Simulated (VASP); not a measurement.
# HoMoN2 (P4/mmm) in VASP: a series of runs

HoMoN2 is run at these levels: PBE; tasks: single point.

All numbers are computed with VASP 6.6.1; they aren't measurements. Logs are shortened: lines on timing, memory, paths and dates and some standing lists are left out, and cuts for length are marked.

### Step 1. The cell of the first run

The structure is tetragonal, space group P4/mmm (No. 123). The conventional cell has a = 3.989 Å, b = 3.989 Å, c = 3.213 Å, α = 90.00°, β = 90.00°, γ = 90.00°. Ho (site symmetry 4/mmm) has 8 N at 2.56 Å and 2 Ho at 3.21 Å and 8 Mo at 3.25 Å within 3.4 Å. Within 2.6 Å of Mo (site symmetry 4/mmm) lie 4 N at 1.99 Å. N (site symmetry mmm) has 2 Mo at 1.99 Å and 4 Ho at 2.56 Å within 2.6 Å.

### Step 2. Single point, PBE

The input, INCAR:

```
SYSTEM = HoMoN2
PREC     = Accurate       ! precision mode
ENCUT    = 600            ! plane-wave cutoff, eV
EDIFF    = 1E-6           ! SCF threshold, eV
ISMEAR   = 0              ! smearing method
SIGMA    = 0.2            ! smearing width, eV
LREAL    = .False.        ! projectors in reciprocal space
LASPH    = .True.         ! aspherical terms in the spheres
NELM     = 200            ! most SCF steps
ALGO     = Normal         ! electronic algorithm
ISIF     = 2              ! what is computed and relaxed
LWAVE    = .False.        ! write WAVECAR
LCHARG   = .True.         ! write CHGCAR
GGA      = PE             ! functional
LELF     = .True.         ! ELF
LVHAR    = .True.       
NBANDS   = 43             ! bands
GGA_COMPAT= .False.      
LMAXMIX  = 6              ! l up to which the mixer works
```

The input, KPOINTS:

```
regular mesh
0
Gamma
  6 6 4
  0 0 0
```

The input, POSCAR:

```
HoMoN2
1.0
    3.9891296825      0.0000000000      0.0000000000
    0.0000000000      3.9891296825      0.0000000000
    0.0000000000      0.0000000000      6.4262590306
Ho Mo N
2 2 4
Direct
    0.5000000000      0.5000000000      0.0000000000
    0.5000000000      0.5000000000      0.5000000000
    0.0000000000      0.0000000000      0.2500000000
    0.0000000000      0.0000000000      0.7500000000
    0.5000000000      0.0000000000      0.2500000000
    0.5000000000      0.0000000000      0.7500000000
    0.0000000000      0.5000000000      0.2500000000
    0.0000000000      0.5000000000      0.7500000000
```

Potentials or basis: VASP PAW PBE potentials, release 64 (Ho_3, Mo_sv, N), 4f in core.

Command:

```sh
> cat potpaw_PBE.64/Ho_3/POTCAR potpaw_PBE.64/Mo_sv/POTCAR potpaw_PBE.64/N/POTCAR > POTCAR
> mpirun -np 1 vasp_std > vasp.out
```

OUTCAR:

```text
SYSTEM = HoMoN2
   PREC = Accurate
   ENCUT = 600
   EDIFF = 1E-6
   ISMEAR = 0
   LREAL = .False.
   LASPH = .True.
   NELM = 200
   ISIF = 2
   GGA = PE

 ion  position               nearest neighbor table
   1  0.500  0.500  0.000-   5 2.56   6 2.56   7 2.56   8 2.56   5 2.56   6 2.56   7 2.56   8 2.56
                             2 3.21   2 3.21   4 3.25   3 3.25   3 3.25   4 3.25   3 3.25   4 3.25
   2  0.500  0.500  0.500-   5 2.56   6 2.56   7 2.56   8 2.56   5 2.56   6 2.56   7 2.56   8 2.56
                             1 3.21   1 3.21   4 3.25   3 3.25   3 3.25   4 3.25   3 3.25   4 3.25
   3  0.000  0.000  0.250-   5 1.99   7 1.99   7 1.99   5 1.99   4 3.21   4 3.21   1 3.25   2 3.25
                             1 3.25   1 3.25   2 3.25   2 3.25   1 3.25   2 3.25
   4  0.000  0.000  0.750-   6 1.99   8 1.99   8 1.99   6 1.99   3 3.21   3 3.21   1 3.25   2 3.25
                             1 3.25   1 3.25   2 3.25   2 3.25   1 3.25   2 3.25
   5  0.500  0.000  0.250-   3 1.99   3 1.99   1 2.56   1 2.56   2 2.56   2 2.56
   6  0.500  0.000  0.750-   4 1.99   4 1.99   1 2.56   1 2.56   2 2.56   2 2.56
   7  0.000  0.500  0.250-   3 1.99   3 1.99   1 2.56   2 2.56   1 2.56   2 2.56
   8  0.000  0.500  0.750-   4 1.99   4 1.99   1 2.56   2 2.56   1 2.56   2 2.56

  LATTYP: Found a simple tetragonal cell.
 ALAT       =     3.9891296825
 C/A-ratio  =     1.6109426221

  Lattice vectors:

 A1 = (   3.9891296825,   0.0000000000,   0.0000000000)
 A2 = (   0.0000000000,   3.9891296825,   0.0000000000)
 A3 = (   0.0000000000,   0.0000000000,   6.4262590306)

Analysis of symmetry for initial positions (statically):
=====================================================================
 Subroutine PRICEL returns following result:

  LATTYP: Found a simple tetragonal cell.
 ALAT       =     3.9891296825
 C/A-ratio  =     0.8054713110

  Lattice vectors:

 A1 = (   3.9891296825,   0.0000000000,   0.0000000000)
 A2 = (   0.0000000000,   3.9891296825,   0.0000000000)
 A3 = (   0.0000000000,   0.0000000000,   3.2131295153)

   2 primitive cells build up your supercell.

 Routine SETGRP: Setting up the symmetry group for a
 simple tetragonal supercell.

 Subroutine GETGRP returns: Found 16 space group operations
 (whereof 16 operations were pure point group operations)
 out of a pool of 16 trial point group operations.

The static configuration has the point symmetry D_4h.

Analysis of symmetry for dynamics (positions and initial velocities):
=====================================================================
 Subroutine PRICEL returns following result:

  LATTYP: Found a simple tetragonal cell.
 ALAT       =     3.9891296825
 C/A-ratio  =     0.8054713110

  Lattice vectors:

 A1 = (   3.9891296825,   0.0000000000,   0.0000000000)
 A2 = (   0.0000000000,   3.9891296825,   0.0000000000)
 A3 = (   0.0000000000,   0.0000000000,   3.2131295153)

   2 primitive cells build up your supercell.

 Routine SETGRP: Setting up the symmetry group for a
 simple tetragonal supercell.

 Subroutine GETGRP returns: Found 16 space group operations
 (whereof 16 operations were pure point group operations)
 out of a pool of 16 trial point group operations.

The dynamic configuration has the point symmetry D_4h.

 Subroutine INISYM returns: Found 16 space group operations
 (whereof 16 operations are pure point group operations),
 and found     2 'primitive' translations

----------------------------------------------------------------------------------------

                                     Primitive cell

  volume of cell :      51.1310

  direct lattice vectors                    reciprocal lattice vectors
     3.989129683  0.000000000  0.000000000     0.250681246  0.000000000  0.000000000
     0.000000000  3.989129683  0.000000000     0.000000000  0.250681246  0.000000000
     0.000000000  0.000000000  3.213129515     0.000000000  0.000000000  0.311223060

  length of vectors
     3.989129683  3.989129683  3.213129515     0.250681246  0.250681246  0.311223060

  position of ions in fractional coordinates (direct lattice)
     0.500000000  0.500000000  0.000000000
     0.000000000  0.000000000  0.500000000
     0.500000000  0.000000000  0.500000000
     0.000000000  0.500000000  0.500000000

  ion indices of the primitive-cell ions
   primitive index   ion index
                 1           1
                 2           3
                 3           5
                 4           7

----------------------------------------------------------------------------------------

 KPOINTS: regular mesh

Automatic generation of k-mesh.
 Grid dimensions read from file:
 generate k-points for:    6    6    4

 Generating k-lattice:

  Cartesian coordinates                     Fractional coordinates (reciprocal lattice)
     0.041780208  0.000000000  0.000000000     0.166666667  0.000000000  0.000000000
     0.000000000  0.041780208  0.000000000     0.000000000  0.166666667  0.000000000
     0.000000000  0.000000000  0.038902883     0.000000000  0.000000000  0.250000000

  Length of vectors
     0.041780208  0.041780208  0.038902883

  Shift w.r.t. Gamma in fractional coordinates (k-lattice)
     0.000000000  0.000000000  0.000000000

 Subroutine IBZKPT returns following result:
 ===========================================

 Found     30 irreducible k-points:

 Following reciprocal coordinates:
            Coordinates               Weight
  0.000000  0.000000  0.000000      1.000000
  0.166667  0.000000  0.000000      4.000000
  0.333333  0.000000  0.000000      4.000000
  0.500000  0.000000  0.000000      2.000000
  0.166667  0.166667  0.000000      4.000000
  0.333333  0.166667  0.000000      8.000000
[... 16 lines left out ...]
  0.333333  0.000000  0.500000      4.000000
  0.500000  0.000000  0.500000      2.000000
 [... further k-points ...]
   k-points           NKPTS =     30   k-points in BZ     NKDIM =     30   number of bands    NBANDS=     43
   number of dos      NEDOS =    301   number of ions     NIONS =      8
   total plane-waves  NPLWV =  55296
   dimension x,y,z NGX =    32 NGY =   32 NGZ =   54
   dimension x,y,z NGXF=    64 NGYF=   64 NGZF=  108
   ions per type =               2   2   4
   NGX,Y,Z   is equivalent  to a cutoff of  13.34, 13.34, 13.97 a.u.
   NGXF,Y,Z  is equivalent  to a cutoff of  26.67, 26.67, 27.94 a.u.
 SYSTEM =  HoMoN2
   PREC   = accura    normal or accurate (medium, high low for compatibility)
   ISTART =      0    job   : 0-new  1-cont  2-samecut
   ICHARG =      2    charge: 1-file 2-atom 10-const
   ISPIN  =      1    spin polarized calculation?
   LNONCOLLINEAR =      F non collinear calculations
   LSORBIT =      F    spin-orbit coupling
   LASPH  =      T    aspherical Exc in radial PAW
   ENCUT  =  600.0 eV  44.10 Ry    6.64 a.u.   7.97  7.97 12.83*2*pi/ulx,y,z
   NELM   =    200;   NELMIN=  2; NELMDL= -5     # of ELM steps
   EDIFF  = 0.1E-05   stopping-criterion for ELM
   LREAL  =      F    real-space projection
   EDIFFG = 0.1E-04   stopping-criterion for IOM
   NSW    =      0    number of steps for IOM
   IBRION =     -1    ionic relax: 0-MD 1-quasi-New 2-CG
   NFREE  =      0    steps in history (QN), initial steepest desc. (CG)
   ISIF   =      2    stress and relaxation
   ISYM   =      2    0-nonsym 1-usesym 2-fastsym
   POTIM  = 0.5000    time-step for ionic-motion
   TEBEG  =    0.0;   TEEND  =   0.0 temperature during run
   PSTRESS=    0.0 pullay stress
   NELECT =      66.0000    total number of electrons
   NUPDOWN=      -1.0000    fix difference up-down
   EMIN   =  10.00;   EMAX   =-10.00  energy-range for DOS
   EFERMI =   0.00;   METHOD = LEGACY
   ISMEAR =     0;   SIGMA  =   0.20  broadening in eV -4-tet -1-fermi 0-gaus
   EFERMI_NEDOS =   21; number of points for ismear=-14 and -15
   IALGO  =     38    algorithm
   IMIX   =      4    mixing-type and parameters
     AMIX     =   0.40;   BMIX     =  1.00
     AMIX_MAG =   1.60;   BMIX_MAG =  1.00
  volume/ion in A,a.u.               =      12.78        86.26
  Fermi-wavevector in a.u.,A,eV,Ry     =   1.414766  2.673520 27.232918  2.001563
  Thomas-Fermi vector in A             =   2.536274
   LORBIT       =      0    0 simple, 1 ext, 2 COOP (PROOUT), +10 PAW based schemes
   GGA     = PE    functional components
   LHFCALC =     F    Hartree Fock is set to
   AEXX    =    0.0000 exact exchange contribution
   IVDW    =     0    specifies the selected vdW correction
   LEPSILON=     F    determine dielectric tensor
   LRPA    =     F    only Hartree local field effects (RPA)
 non-spin polarized calculation
 Gauss-broadening in eV      SIGMA  =   0.20
  energy-cutoff  :      600.00
  volume of cell :      102.26
 maximum number of plane-waves:      3460
 NGX is ok and might be reduce to    32
   NGX = 15   NGY = 15   NGZ = 25

 number of electron      66.0000016 magnetization

 Free energy of the ion-electron system (eV)
  ---------------------------------------------------
  ext. energy  EPLUGINS =         0.00000000
  ---------------------------------------------------
  free energy    TOTEN  =       -72.73025533 eV

  energy without entropy =      -72.68226515  energy(sigma->0) =      -72.70626024

 E-fermi :   7.8548     XC(G=0): -12.2511

 val. band max:        7.8434961323   @ k =   0.1667   0.1667   0.5000
 cond. band min:       7.8559022759   @ k =   0.5000   0.0000   0.0000
 fundamental gap:      0.0124061436
 Fermi energy:         7.8548037686

 k-point     1 :       0.0000    0.0000    0.0000
  band No.  band energies     occupation
      1     -53.7119      2.00000
      2     -53.6975      2.00000
      3     -27.9908      2.00000
      4     -27.9908      2.00000
      5     -27.9692      2.00000
      6     -27.9692      2.00000
[... 35 lines left out ...]
     42      11.5327      0.00000
     43      12.3249      0.00000

 k-point     2 :       0.1667    0.0000    0.0000
  band No.  band energies     occupation
      1     -53.7117      2.00000
      2     -53.6972      2.00000
      3     -28.0026      2.00000
      4     -27.9894      2.00000
      5     -27.9822      2.00000
      6     -27.9685      2.00000
[... 1004 lines left out ...]
 k-point    24 :       0.5000    0.0000    0.5000
  band No.  band energies     occupation
      1     -53.7036      2.00000
      2     -53.7036      2.00000
      3     -28.0293      2.00000
      4     -28.0293      2.00000
      5     -27.9756      2.00000
      6     -27.9756      2.00000
[... 35 lines left out ...]
     42      12.3620      0.00000
     43      12.8464      0.00000

 [... further k-points ...]
[... 5 lines left out ...]
  --------------------------------------------------------------------------------------
  -------------------------------------------------------------------------------------
  Total        0.4701819      0.4701819     -0.4595968      0.0000000      0.0000000      0.0000000
  in kB        7.3665125      7.3665125     -7.2006715      0.0000000      0.0000000      0.0000000
  external PRESSURE =       2.5107845 kB  Pullay stress =       0.0000000 kB

 VOLUME and BASIS-vectors are now :
 -----------------------------------------------------------------------------
  energy-cutoff  :      600.00
  volume of cell :      102.26
      direct lattice vectors                 reciprocal lattice vectors
     3.989129683  0.000000000  0.000000000     0.250681246  0.000000000  0.000000000
     0.000000000  3.989129683  0.000000000     0.000000000  0.250681246  0.000000000
     0.000000000  0.000000000  6.426259031     0.000000000  0.000000000  0.155611530

 POSITION                                       TOTAL-FORCE (eV/Angst)
 -----------------------------------------------------------------------------------
      1.99456      1.99456      0.00000        -0.000000     -0.000000      0.000000
      1.99456      1.99456      3.21313        -0.000000     -0.000000      0.000000
      0.00000      0.00000      1.60656        -0.000000      0.000000     -0.000000
      0.00000      0.00000      4.81969        -0.000000      0.000000     -0.000000
      1.99456      0.00000      1.60656         0.000000     -0.000000      0.000000
      1.99456      0.00000      4.81969         0.000000     -0.000000      0.000000
      0.00000      1.99456      1.60656        -0.000000      0.000000      0.000000
      0.00000      1.99456      4.81969        -0.000000      0.000000      0.000000
 -----------------------------------------------------------------------------------
    total drift:                                0.000000      0.000000     -0.000000

  FREE ENERGIE OF THE ION-ELECTRON SYSTEM (eV)
  ---------------------------------------------------
  free  energy   TOTEN  =       -72.7302553347 eV

  energy  without entropy=      -72.6822651480  energy(sigma->0) =      -72.70626024
```

It took 2.4 min on 1 thread of AMD EPYC 7R13 (Zen 3), shared host; peak memory 0.28 GiB.

What came out:

* Free energy: -72.7303 eV
* Pressure: 0.3 GPa
* Band gap on the k mesh: zero (bands 33 and 34 overlap by 3.69 eV)

Caveat: spin-orbit coupling is left out, which moves the levels of the heavy elements; the 4f electrons are frozen in the core, so they carry no moment and show no levels; the run has no spin polarisation.

(Continued in part 2 of 2.)

The gap in the log of VASP goes by the Fermi energy; the results here count the filled bands.